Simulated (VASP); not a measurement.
# FeSi: single point with PBE

Crystal: FeSi.

```
Fe Si
1.0
     4.40221    0.00000    0.00000
     0.00000    4.40221    0.00000
     0.00000    0.00000    4.40221
Fe Si
4 4
Direct
  0.86246 0.63754 0.36246
  0.63754 0.36246 0.86246
  0.36246 0.86246 0.63754
  0.13754 0.13754 0.13754
  0.15850 0.34150 0.65850
  0.34150 0.65850 0.15850
  0.65850 0.15850 0.34150
  0.84150 0.84150 0.84150
```

```json
{
 "Program": "VASP 6.6.1",
 "Task": "single point",
 "Functional": "PBE",
 "Potentials or basis": "VASP PAW PBE potentials, release 64 (Fe, Si)",
 "Cutoff": "520 eV",
 "k mesh": "8 × 8 × 8",
 "Occupations": "fermi-dirac, width 0.05 eV",
 "Spin": "collinear spin, ferromagnetic start",
 "Starting moments": "[3.0, 3.0, 3.0, 3.0, 0.0, 0.0, 0.0, 0.0] μB",
 "Dipole correction": "no",
 "Further INCAR settings": "ALGO = Normal; EDIFF = 1e-06; NBANDS = 38"
}
```

| Quantity | Value |
| --- | --- |
| Pressure | 7.5 GPa |
| Largest force | 0.037 eV/Å |
| Band gap on the k mesh | 0.16 eV (least direct gap 0.17 eV) |
| Net moment | 0.00 μB per cell |
| Valence electrons inside the program's atomic spheres | Fe 7.74; Si 1.66 |

Forces on the atoms (eV/Å):
```
Fe  -0.021  0.021 -0.021
Fe   0.021 -0.021 -0.021
Fe  -0.021 -0.021  0.021
Fe   0.021  0.021  0.021
Si  -0.001  0.001 -0.001
Si   0.001 -0.001 -0.001
Si  -0.001 -0.001  0.001
Si   0.001  0.001  0.001
```

Levels at points of the mesh, in eV from the valence-band top:
Spin up:
| k point | band 20 | band 21 | band 22 | band 23 | band 24 | band 25 | band 26 | band 27 | band 28 | band 29 |
| --- | --- | --- | --- | --- | --- | --- | --- | --- | --- | --- |
| (0.00, 0.00, 0.00) | -0.30 | -0.30 | -0.30 | -0.05 | -0.05 | 0.69 | 0.69 | 0.69 | 3.18 | 3.18 |
| (0.50, 0.00, 0.00) | -1.30 | -0.40 | -0.40 | -0.01 | -0.01 | 0.20 | 0.20 | 1.78 | 1.78 | 2.35 |
| (0.50, 0.50, 0.00) | -1.32 | -1.06 | -1.06 | -0.38 | -0.38 | 0.66 | 0.66 | 1.35 | 1.35 | 2.84 |
| (0.50, 0.50, 0.50) | -0.77 | -0.70 | -0.70 | -0.70 | -0.70 | 0.51 | 0.51 | 0.51 | 0.51 | 5.85 |
Spin down:
| k point | band 20 | band 21 | band 22 | band 23 | band 24 | band 25 | band 26 | band 27 | band 28 | band 29 |
| --- | --- | --- | --- | --- | --- | --- | --- | --- | --- | --- |
| (0.00, 0.00, 0.00) | -0.30 | -0.30 | -0.30 | -0.05 | -0.05 | 0.69 | 0.69 | 0.69 | 3.18 | 3.18 |
| (0.50, 0.00, 0.00) | -1.30 | -0.40 | -0.40 | -0.01 | -0.01 | 0.20 | 0.20 | 1.78 | 1.78 | 2.35 |
| (0.50, 0.50, 0.00) | -1.32 | -1.06 | -1.06 | -0.38 | -0.38 | 0.66 | 0.66 | 1.35 | 1.35 | 2.84 |
| (0.50, 0.50, 0.50) | -0.77 | -0.70 | -0.70 | -0.70 | -0.70 | 0.51 | 0.51 | 0.51 | 0.51 | 5.85 |

Run time: 5.8 min on 1 thread of Intel(R) Xeon(R) Processor (Emerald Rapids), with other jobs on the host, peak memory 0.37 GiB.

Caveat: the cell stands under pressure; the moments typed at the start vanished in this run. A k mesh can miss the band edges.
